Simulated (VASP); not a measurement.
## Fe: electric field gradients with PBE

Fe:

```
CELL_PARAMETERS angstrom
2.43416 0.00000 0.00000
-1.21708 2.10804 0.00000
0.00000 0.00000 3.95719
ATOMIC_POSITIONS crystal
Fe 0.33333 0.66667 0.25000
Fe 0.66667 0.33333 0.75000
```

This cell differs from its parent crystal: zz strain of +3 %.

```yaml
Program: VASP 6.6.1
Task: electric field gradients
Functional: PBE
Potentials_or_basis: VASP PAW PBE potentials, release 64 (Fe)
Cutoff: 520 eV
k_mesh: 17 × 17 × 10
Occupations: fermi-dirac, width 0.08 eV
Spin: no spin polarisation
Dipole_correction: no
Further_INCAR_settings: ALGO = Normal; EDIFF = 1e-08; NBANDS = 15
```

```yaml
Pressure: 0.9 GPa
Band_gap_on_the_k_mesh: zero (bands 8 and 9 overlap by 1.85 eV)
Largest_electric_field_gradient_by_atom: zero within the noise of the run
```

Stress tensor (GPa, compression positive):
```
 5.03  0.00  0.00
 0.00  5.03  0.00
 0.00  0.00 -7.31
```

Levels at points of the mesh, in eV from the Fermi level:
```csv
k point,band 5,band 6,band 7,band 8,band 9,band 10,band 11,band 12
"(0.00, 0.00, 0.00)",-1.64,-1.21,-1.21,-0.71,-0.71,0.19,0.71,0.71
"(0.00, 0.00, 0.50)",-1.71,-1.71,-1.71,-1.71,0.32,0.32,0.32,0.32
```

It took 41 s on 1 thread of AMD EPYC 7R13 Processor (Zen 3), with other jobs on the host, peak memory 0.14 GiB.

Caveat: the cell differs from its parent crystal (zz strain of +3 %); the run has no spin polarisation. Spin polarisation is off, so any magnetic state and its effect on volume and gap are missing.
